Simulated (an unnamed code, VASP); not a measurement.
**One calculation of AsPt, two programs**

Contents of INCAR:

```
SYSTEM = AsPt
PREC     = Accurate       ! precision mode
ENCUT    = 600            ! plane-wave cutoff, eV
EDIFF    = 1E-7           ! SCF threshold, eV
ISMEAR   = 0              ! smearing method
SIGMA    = 0.1            ! smearing width, eV
LREAL    = .False.        ! projectors in reciprocal space
LASPH    = .True.         ! aspherical terms in the spheres
NELM     = 80             ! most SCF steps
ALGO     = Normal         ! electronic algorithm
ISIF     = 3              ! what is computed and relaxed
LWAVE    = .False.        ! write WAVECAR
LCHARG   = .False.        ! write CHGCAR
GGA      = PE             ! functional
IBRION   = 2              ! ionic algorithm
NSW      = 100            ! ionic steps
EDIFFG   = -0.01          ! ionic threshold
```

KPOINTS

```
Automatic mesh
0
Gamma
  18 18 18
  0 0 0
```

The input POSCAR:

```
AsPt
1.0
    0.0000000000      2.7808440800      2.7808440800
    2.7808440800      0.0000000000      2.7808440800
    2.7808440800      2.7808440800      0.0000000000
As Pt
1 1
Direct
    0.0000000000      0.0000000000      0.0000000000
    0.2500000000      0.2500000000      0.2500000000
```

Input for the unnamed code:

```yaml
crystal:
  lattice:
    - [0.0, 2.78084408, 2.78084408]
    - [2.78084408, 0.0, 2.78084408]
    - [2.78084408, 2.78084408, 0.0]
  atoms:
    - { symbol: As, position: [0.0, 0.0, 0.0] }
    - { symbol: Pt, position: [0.25, 0.25, 0.25] }
basis:
  ecutwfc: 420
kpoints:
  mp_grid: { grid: [18, 18, 18] }
hamiltonian:
  xc: pbe
scf:
  occupations: { method: gaussian, width: 0.1 }
output:
  forces: true
  stress: true
  eigenvalues: true
  write_density: true
  write_potential: true
  elf: true
  volumetric_format: npy
relax:
  adjacent_minimum: "off"
  f_tol: 0.01
  max_steps: 80
  cell: { stress_tol: 0.05 }
```

Change from the starting cell: species swapped into the GdO type (F-43m, No. 216).

Alike in both runs: task relaxation of cell and atoms; functional PBE; k mesh 18 × 18 × 18; occupations gaussian, width 0.1 eV; no spin polarisation.

|  | VASP | unnamed code |
| --- | --- | --- |
| version | VASP 6.6.1 | unnamed code |
| potentials or method | VASP PAW PBE potentials, release 64 (As, Pt) | scalar-relativistic, plane waves, PAW |
| plane-wave cutoff (eV) | 600 | 420 |
| valence electrons in the cell | 15 | 33 |

|  | VASP | unnamed code | unnamed code less VASP |
| --- | --- | --- | --- |
| gap on the k mesh at the Fermi level, each at its own relaxed structure (eV) | none | none | - |
| relaxed volume (Å³/atom) | 22.25 | 22.25 | -0.005 |
| relaxed length of the cell vector where the two differ most in proportion (Å) | 3.978 | 3.978 | -0.0003 |

A gap of «none» marks a metal or a gap that the smearing closes. VASP's potentials hold 15 valence electrons a cell and the unnamed code's 33, so a difference there can come from the potentials and not from the codes.

Spin-orbit coupling is off throughout.

Time and hardware:

|  | unnamed code | VASP |
| --- | --- | --- |
| wall time | 144 s | not given |
| run on | 1 thread | 1 core |
| processor | Arm Neoverse N1 | Intel Xeon 8259CL |
| launch command | `dft run input.yaml --threads 1 --pin off --max-ram 2560MiB --backend cpu --events-out ev --progress --plain --runs-dir out` | `mpirun -np 1 vasp_std > vasp.out` |

Each run was timed once on a shared host, so it is rough. The unnamed code's time covers its whole relaxation, of 4 steps. The unnamed code was a development build. These times show the scale of the cost.
